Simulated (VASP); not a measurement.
Here is a VASP 6.6.1 calculation.

File INCAR:

```
  ALGO = Normal
  EDIFF = 1E-6
  ENCUT = 500
  GGA = RP
  GGA_COMPAT = F
  ISIF = 2
  ISMEAR = -1
  LASPH = T
  LCHARG = F
  LREAL = F
  LWAVE = F
  NBANDS = 34
  NELM = 120
  PREC = Accurate
  SIGMA = 0.1
```

KPOINTS

```
k-points
0
Gamma
  6 6 6
```

File POSCAR:

```
Tc3Sn
1.0
    0.0000000000      3.1721940000      3.1721940000
    3.1721940000      0.0000000000      3.1721940000
    3.1721940000      3.1721940000      0.0000000000
Tc Sn
3 1
Direct
    0.2500000000      0.2500000000      0.2500000000
    0.7500000000      0.7500000000      0.7500000000
    0.5000000000      0.5000000000      0.5000000000
    0.0000000000      0.0000000000      0.0000000000
```

Potentials or basis: VASP PAW PBE potentials, release 64 (Tc_pv, Sn_d).

Run with:

```sh
$ cat potpaw_PBE.64/Tc_pv/POTCAR potpaw_PBE.64/Sn_d/POTCAR > POTCAR
$ mpirun -np 1 vasp_std > vasp.out
```

**Question.** Estimate the pressure.

**Answer.** 1.7 GPa.

**Question.** Predict the band gap on the k mesh.

**Answer.** Zero (an odd number of electrons rules out a gap without spin polarisation).

Caveat: the PAW data sets were made with another functional, which shifts forces and pressure a little; spin-orbit coupling is left out, which moves the levels of the heavy elements.

The RPBE single point behind this (4 atoms in its input) took 23 s of wall time on one MPI rank of Intel Xeon 8481C. The host was shared with other jobs.
